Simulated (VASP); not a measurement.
A run of VASP 6.6.1 is set up as follows.

File INCAR:

```
  PREC = Accurate
  ENCUT = 520
  EDIFF = 1E-6
  ISMEAR = -1
  SIGMA = 0.1
  LREAL = False
  LASPH = True
  NELM = 60
  ALGO = Normal
  ISIF = 2
  LWAVE = False
  LCHARG = False
  NBANDS = 11
```

KPOINTS

```
Automatic mesh
0
Gamma
  16 16 16
```

File POSCAR:

```
Ni
1.0
    0.0000000000      1.7851210142      1.7851210142
    1.7851210142      0.0000000000      1.7851210142
    1.7851210142      1.7851210142      0.0000000000
Ni
1
Direct
    0.0000000000      0.0000000000      0.0000000000
```

Potentials or basis: VASP PAW LDA potentials, release 64 (Ni).

Launch:

```sh
$ cat potpaw_LDA.64/Ni/POTCAR > POTCAR
$ mpirun -np 1 vasp_std > vasp.out
```

Question: Estimate the band gap on the k mesh.

Answer: Zero (band 5 reaches 8.39 eV, above the bottom of band 6 at 7.51 eV).

Question: Estimate the pressure.

Answer: -23.6 GPa.

Caveat: the run has no spin polarisation. Spin polarisation is off, so any magnetic state and its effect on volume and gap are missing.

Timing: the LDA single point behind this needed 15 s of wall time on one MPI rank of Intel Xeon Platinum 8259CL (Skylake/Cascade Lake). The host was shared, so the time is rough.
